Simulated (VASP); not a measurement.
# In (R-3m) in VASP: electric field gradients with PBE

Aim: the electric field gradients of In with PBE.

Program: VASP 6.6.1. These are calculated values, not measurements. Logs are shortened: lines on timing, memory, paths and dates and some standing lists are left out, and cuts for length are marked.

## 1. The cell of the first run

The structure is trigonal, space group R-3m (No. 166). Conventional cell: a = 5.435 Å, b = 5.435 Å, c = 3.254 Å, α = 90.00°, β = 90.00°, γ = 120.00°. In (site symmetry -3m) has 14 In at 3.25 to 3.81 Å within 4.3 Å.

## 2. Electric field gradients, PBE

Contents of INCAR:

```
SYSTEM = In
  ALGO = Normal
  EDIFF = 1E-8
  ENCUT = 520
  GGA = PE
  ISIF = 2
  ISMEAR = -1
  ISYM = 0
  LASPH = .TRUE.
  LCHARG = .FALSE.
  LEFG = .TRUE.
  LREAL = .FALSE.
  LWAVE = .FALSE.
  NBANDS = 12
  NELM = 80
  PREC = Accurate
  SIGMA = 0.05
```

Contents of KPOINTS:

```
k-points
0
G
  15 15 15
  0 0 0
```

Contents of POSCAR:

```
In
1.0
   -1.9357714232      1.9071639637      1.9071639637
    1.9071639637     -1.9357714232      1.9071639637
    1.9071639637      1.9071639637     -1.9357714232
In
1
Direct
    0.0000000000      0.0000000000      0.0000000000
```

Potentials or basis: VASP PAW PBE potentials, release 64 (In_d).

On the command line:

```sh
cat potpaw_PBE.64/In_d/POTCAR > POTCAR
mpirun -np 1 vasp_std > vasp.out
```

OUTCAR:

```text
SYSTEM = In
   EDIFF = 1E-8
   ENCUT = 520
   GGA = PE
   ISIF = 2
   ISMEAR = -1
   ISYM = 0
   LASPH = .TRUE.
   LREAL = .FALSE.
   NELM = 80
   PREC = Accurate

 ion  position               nearest neighbor table
   1  0.000  0.000  0.000-

IMPORTANT INFORMATION: All symmetrisations will be switched off!
NOSYMM: (Re-)initialisation of all symmetry stuff for point group C_1.

----------------------------------------------------------------------------------------

                                     Primitive cell

  volume of cell :      27.7428

  direct lattice vectors                    reciprocal lattice vectors
    -1.935771423  1.907163964  1.907163964     0.003962707  0.264180457  0.264180457
     1.907163964 -1.935771423  1.907163964     0.264180457  0.003962707  0.264180457
     1.907163964  1.907163964 -1.935771423     0.264180457  0.264180457  0.003962707

  length of vectors
     3.319903579  3.319903579  3.319903579     0.373628600  0.373628600  0.373628600

  position of ions in fractional coordinates (direct lattice)
     0.000000000  0.000000000  0.000000000

  ion indices of the primitive-cell ions
   primitive index   ion index
                 1           1

----------------------------------------------------------------------------------------

 KPOINTS: k-points

Automatic generation of k-mesh.
 Grid dimensions read from file:
 generate k-points for:   15   15   15

 Generating k-lattice:

  Cartesian coordinates                     Fractional coordinates (reciprocal lattice)
     0.000264180  0.017612030  0.017612030     0.066666667  0.000000000  0.000000000
     0.017612030  0.000264180  0.017612030     0.000000000  0.066666667  0.000000000
     0.017612030  0.017612030  0.000264180     0.000000000  0.000000000  0.066666667

  Length of vectors
     0.024908573  0.024908573  0.024908573

  Shift w.r.t. Gamma in fractional coordinates (k-lattice)
     0.000000000  0.000000000  0.000000000

 Subroutine IBZKPT returns following result:
 ===========================================

 Found   1688 irreducible k-points:

 Following reciprocal coordinates:
            Coordinates               Weight
  0.000000  0.000000  0.000000      1.000000
  0.066667  0.000000  0.000000      2.000000
  0.000000  0.066667  0.000000      2.000000
  0.000000  0.000000  0.066667      2.000000
  0.133333  0.000000  0.000000      2.000000
  0.000000  0.133333  0.000000      2.000000
[... 16 lines left out ...]
  0.066667  0.066667  0.000000      2.000000
 -0.066667  0.000000 -0.066667      2.000000
 [... further k-points ...]
   k-points           NKPTS =   1688   k-points in BZ     NKDIM =   1688   number of bands    NBANDS=     12
   number of dos      NEDOS =    301   number of ions     NIONS =      1
   total plane-waves  NPLWV =  21952
   dimension x,y,z NGX =    28 NGY =   28 NGZ =   28
   dimension x,y,z NGXF=    56 NGYF=   56 NGZF=   56
   ions per type =               1
   NGX,Y,Z   is equivalent  to a cutoff of  14.02, 14.02, 14.02 a.u.
   NGXF,Y,Z  is equivalent  to a cutoff of  28.04, 28.04, 28.04 a.u.
 SYSTEM =  In
   PREC   = accura    normal or accurate (medium, high low for compatibility)
   ISTART =      0    job   : 0-new  1-cont  2-samecut
   ICHARG =      2    charge: 1-file 2-atom 10-const
   ISPIN  =      1    spin polarized calculation?
   LNONCOLLINEAR =      F non collinear calculations
   LSORBIT =      F    spin-orbit coupling
   LASPH  =      T    aspherical Exc in radial PAW
   ENCUT  =  520.0 eV  38.22 Ry    6.18 a.u.   6.17  6.17  6.17*2*pi/ulx,y,z
   NELM   =     80;   NELMIN=  2; NELMDL= -5     # of ELM steps
   EDIFF  = 0.1E-07   stopping-criterion for ELM
   LREAL  =      F    real-space projection
   EDIFFG = 0.1E-06   stopping-criterion for IOM
   NSW    =      0    number of steps for IOM
   IBRION =     -1    ionic relax: 0-MD 1-quasi-New 2-CG
   NFREE  =      0    steps in history (QN), initial steepest desc. (CG)
   ISIF   =      2    stress and relaxation
   ISYM   =      0    0-nonsym 1-usesym 2-fastsym
   POTIM  = 0.5000    time-step for ionic-motion
   TEBEG  =    0.0;   TEEND  =   0.0 temperature during run
   PSTRESS=    0.0 pullay stress
   NELECT =      13.0000    total number of electrons
   NUPDOWN=      -1.0000    fix difference up-down
   EMIN   =  10.00;   EMAX   =-10.00  energy-range for DOS
   EFERMI =   0.00;   METHOD = LEGACY
   ISMEAR =    -1;   SIGMA  =   0.05  broadening in eV -4-tet -1-fermi 0-gaus
   EFERMI_NEDOS =   21; number of points for ismear=-14 and -15
   IALGO  =     38    algorithm
   IMIX   =      4    mixing-type and parameters
     AMIX     =   0.40;   BMIX     =  1.00
     AMIX_MAG =   1.60;   BMIX_MAG =  1.00
  volume/ion in A,a.u.               =      27.74       187.22
  Fermi-wavevector in a.u.,A,eV,Ry     =   1.271567  2.402913 21.999013  1.616882
  Thomas-Fermi vector in A             =   2.404493
   LORBIT       =      0    0 simple, 1 ext, 2 COOP (PROOUT), +10 PAW based schemes
   GGA     = PE    functional components
   LHFCALC =     F    Hartree Fock is set to
   AEXX    =    0.0000 exact exchange contribution
   IVDW    =     0    specifies the selected vdW correction
   LEPSILON=     F    determine dielectric tensor
   LRPA    =     F    only Hartree local field effects (RPA)
 non-spin polarized calculation
  energy-cutoff  :      520.00
  volume of cell :       27.74
 maximum number of plane-waves:       760
 NGX is ok and might be reduce to    28
   NGX = 13   NGY = 13   NGZ = 13

 number of electron      13.0000002 magnetization

 Free energy of the ion-electron system (eV)
  ---------------------------------------------------
  ext. energy  EPLUGINS =         0.00000000
  ---------------------------------------------------
  free energy    TOTEN  =        -2.54925177 eV

  energy without entropy =       -2.54472512  energy(sigma->0) =       -2.54698844

 E-fermi :   6.8812     XC(G=0):  -9.9792

 val. band max:        6.8683700858   @ k =   0.2000   0.0667   0.4667
 cond. band min:       6.8838131708   @ k =  -0.4000  -0.3333  -0.4000
 fundamental gap:      0.0154430851
 Fermi energy:         6.8811626168

 k-point     1 :       0.0000    0.0000    0.0000
  band No.  band energies     occupation
      1      -7.7733      2.00000
      2      -7.7346      2.00000
      3      -7.7346      2.00000
      4      -7.5072      2.00000
      5      -7.5072      2.00000
      6      -2.2695      2.00000
      7      17.1778      0.00000
      8      17.1778      0.00000
      9      17.6669      0.00000
     10      19.5007      0.00000
     11      19.8456      0.00000
     12      19.8456      0.00000

 k-point     2 :       0.0667    0.0000    0.0000
  band No.  band energies     occupation
      1      -7.7603      2.00000
      2      -7.7389      2.00000
      3      -7.7260      2.00000
      4      -7.5123      2.00000
      5      -7.5077      2.00000
      6      -2.1698      2.00000
      7      16.5226      0.00000
      8      16.9133      0.00000
      9      17.0031      0.00000
     10      19.0075      0.00000
     11      19.2124      0.00000
     12      19.4915      0.00000

 k-point     3 :       0.0000    0.0667    0.0000
  band No.  band energies     occupation
      1      -7.7603      2.00000
      2      -7.7389      2.00000
      3      -7.7260      2.00000
      4      -7.5123      2.00000
      5      -7.5077      2.00000
      6      -2.1698      2.00000
      7      16.5226      0.00000
      8      16.9133      0.00000
      9      17.0031      0.00000
     10      19.0075      0.00000
     11      19.2124      0.00000
     12      19.4915      0.00000

 k-point     4 :       0.0000    0.0000    0.0667
  band No.  band energies     occupation
      1      -7.7603      2.00000
      2      -7.7389      2.00000
      3      -7.7260      2.00000
      4      -7.5123      2.00000
      5      -7.5077      2.00000
      6      -2.1698      2.00000
      7      16.5226      0.00000
      8      16.9133      0.00000
      9      17.0031      0.00000
     10      19.0075      0.00000
     11      19.2124      0.00000
     12      19.4915      0.00000

 k-point     5 :       0.1333    0.0000    0.0000
  band No.  band energies     occupation
      1      -7.7508      2.00000
      2      -7.7360      2.00000
      3      -7.6907      2.00000
      4      -7.5256      2.00000
      5      -7.5092      2.00000
      6      -1.8690      2.00000
      7      14.5221      0.00000
      8      15.8817      0.00000
      9      16.4782      0.00000
     10      18.2312      0.00000
     11      18.5708      0.00000
     12      19.3844      0.00000
[... 228 lines left out ...]
      1      -7.8314      2.00000
      2      -7.7703      2.00000
      3      -7.5243      2.00000
      4      -7.5170      2.00000
      5      -7.3561      2.00000
      6       2.6615      2.00000
      7       4.4403      2.00000
      8      12.4616      0.00000
      9      13.9712      0.00000
     10      16.5274      0.00000
     11      16.6327      0.00000
     12      23.1432      0.00000

 k-point    22 :      -0.0000   -0.0000    0.4667
  band No.  band energies     occupation
      1      -7.8314      2.00000
      2      -7.7703      2.00000
      3      -7.5243      2.00000
      4      -7.5170      2.00000
      5      -7.3561      2.00000
      6       2.6615      2.00000
      7       4.4403      2.00000
      8      12.4616      0.00000
      9      13.9712      0.00000
     10      16.5274      0.00000
     11      16.6327      0.00000
     12      23.1433      0.00000

 k-point    23 :       0.0667    0.0667    0.0000
  band No.  band energies     occupation
      1      -7.7426      2.00000
      2      -7.7307      2.00000
      3      -7.7171      2.00000
      4      -7.5220      2.00000
      5      -7.5098      2.00000
      6      -1.9665      2.00000
      7      15.3332      0.00000
      8      16.0084      0.00000
      9      16.5421      0.00000
     10      18.5096      0.00000
     11      18.7713      0.00000
     12      19.4826      0.00000

 k-point    24 :      -0.0667    0.0000   -0.0667
  band No.  band energies     occupation
      1      -7.7426      2.00000
      2      -7.7307      2.00000
      3      -7.7171      2.00000
      4      -7.5220      2.00000
      5      -7.5098      2.00000
      6      -1.9665      2.00000
      7      15.3332      0.00000
      8      16.0084      0.00000
      9      16.5421      0.00000
     10      18.5096      0.00000
     11      18.7713      0.00000
     12      19.4826      0.00000

 [... further k-points ...]

------------------------ aborting loop because EDIFF is reached ----------------------------------------

  FORCE on cell =-STRESS in cart. coord.  units (eV):
  Direction    XX          YY          ZZ          XY          YZ          ZX
  --------------------------------------------------------------------------------------
  -------------------------------------------------------------------------------------
  Total        0.0009005      0.0009006      0.0009003      0.0153421      0.0153421      0.0153420
  in kB        0.0520061      0.0520089      0.0519927      0.8860218      0.8860203      0.8860147
  external PRESSURE =       0.0520026 kB  Pullay stress =       0.0000000 kB

 VOLUME and BASIS-vectors are now :
 -----------------------------------------------------------------------------
  energy-cutoff  :      520.00
  volume of cell :       27.74
      direct lattice vectors                 reciprocal lattice vectors
    -1.935771423  1.907163964  1.907163964     0.003962707  0.264180457  0.264180457
     1.907163964 -1.935771423  1.907163964     0.264180457  0.003962707  0.264180457
     1.907163964  1.907163964 -1.935771423     0.264180457  0.264180457  0.003962707

 POSITION                                       TOTAL-FORCE (eV/Angst)
 -----------------------------------------------------------------------------------
      0.00000      0.00000      0.00000         0.000000     -0.000000      0.000000
 -----------------------------------------------------------------------------------
    total drift:                                0.000000     -0.000000      0.000000

  FREE ENERGIE OF THE ION-ELECTRON SYSTEM (eV)
  ---------------------------------------------------
  free  energy   TOTEN  =        -2.5492517725 eV

  energy  without entropy=       -2.5447251157  energy(sigma->0) =       -2.54698844

 Electric field gradients (V/A^2)
---------------------------------------------------------------------
 ion       V_xx      V_yy      V_zz      V_xy      V_xz      V_yz
---------------------------------------------------------------------
   1       0.000    -0.000     0.000    -3.755    -3.755    -3.755
---------------------------------------------------------------------

 Electric field gradients after diagonalization (V/A^2)
 (convention: |V_zz| > |V_xx| > |V_yy|)
----------------------------------------------------------------------
 ion       V_xx      V_yy      V_zz     asymmetry (V_yy - V_xx)/ V_zz
----------------------------------------------------------------------
   1       3.755     3.755    -7.510       0.000
----------------------------------------------------------------------

           NMR quadrupolar parameters

 Cq : quadrupolar parameter    Cq=e*Q*V_zz/h
 eta: asymmetry parameters     (V_yy - V_xx)/ V_zz
 Q  : nuclear electric quadrupole moment in mb (millibarn)
----------------------------------------------------------------------
 ion       Cq(MHz)       eta       Q (mb)
----------------------------------------------------------------------
   1      -0.018       0.000       1.000
----------------------------------------------------------------------
```

It took 15 min on 1 thread of Intel Xeon 8259CL, shared host; peak memory 0.61 GiB.

Results:

* Free energy: -2.5493 eV
* Pressure: 0.0 GPa
* Band gap on the k mesh: zero (an odd number of electrons rules out a gap without spin polarisation)
* Largest electric field gradient by atom: In -7.5 V/Å²

Stress tensor (GPa, compression positive):
```
0.01 0.09 0.09
0.09 0.01 0.09
0.09 0.09 0.01
```

Electric field gradients, principal values (V/Å²):
```csv
atom,least,middle,greatest (by size)
1 In,3.755,3.755,-7.510
```

Caveat: without QUAD_EFG the Cq values of the log hold for a quadrupole moment of 1 mb, not for the nuclei; spin-orbit coupling is left out, which moves the levels of the heavy elements.
